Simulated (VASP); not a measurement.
Wanted: the native input for a VASP 6.6.1 run.

```yaml
Task: single point
Functional: BLYP
Potentials_or_basis: VASP PAW PBE potentials, release 64 (Ti_sv)
Cutoff: 520 eV
k_mesh: 20 × 20 × 11
Occupations: fermi-dirac, width 0.05 eV
Spin: collinear spin
Starting_moments: "[1.0, 1.0] μB"
Dipole_correction: no
Further_INCAR_settings: ALGO = Normal; EDIFF = 1e-06; NBANDS = 23
```

The structure of Ti lies in POSCAR:

```
Ti
1.0
    2.8374466437      0.0000000000      0.0000000000
   -1.4187233219      2.4573008753      0.0000000000
    0.0000000000      0.0000000000      4.4922311962
Ti
2
Direct
    0.3333333333      0.6666666667      0.2500000000
    0.6666666667      0.3333333333      0.7500000000
```

The input as run:

INCAR

```
SYSTEM = Ti
PREC     = Accurate       ! precision mode
ENCUT    = 520            ! plane-wave cutoff, eV
EDIFF    = 1E-6           ! SCF threshold, eV
ISMEAR   = -1             ! smearing method
SIGMA    = 0.05           ! smearing width, eV
LREAL    = .False.        ! projectors in reciprocal space
LASPH    = .True.         ! aspherical terms in the spheres
NELM     = 150            ! most SCF steps
ALGO     = Normal         ! electronic algorithm
ISIF     = 2              ! what is computed and relaxed
LWAVE    = .False.        ! write WAVECAR
LCHARG   = .False.        ! write CHGCAR
ISPIN    = 2              ! spin polarisation
MAGMOM   = 1 1            ! initial moments
LORBIT   = 11             ! projections on sites
LMAXMIX  = 4              ! l up to which the mixer works
GGA      = B5             ! functional
ALDAX    = 1.0          
AGGAX    = 1.0          
AGGAC    = 1.0          
ALDAC    = 0.0          
NBANDS   = 23             ! bands
```

KPOINTS

```
regular mesh
0
Gamma
  20 20 11
  0 0 0
```

Potentials or basis: VASP PAW PBE potentials, release 64 (Ti_sv).

Launch:

```bash
$ cat potpaw_PBE.64/Ti_sv/POTCAR > POTCAR
$ mpirun -np 1 vasp_std > vasp.out
```

It gave:

* Pressure: 16.7 GPa
* Band gap on the k mesh: zero (filled and empty bands overlap)
* Net moment: 0.00 μB per cell
* Valence electrons inside the program's atomic spheres: Ti 10.44

Caveat: the cell stands under pressure; the PAW data sets were made with another functional, which shifts forces and pressure a little.

Run time: 5.1 min on 1 thread of Intel Xeon 8481C, with other jobs on the host, peak memory 0.36 GiB.
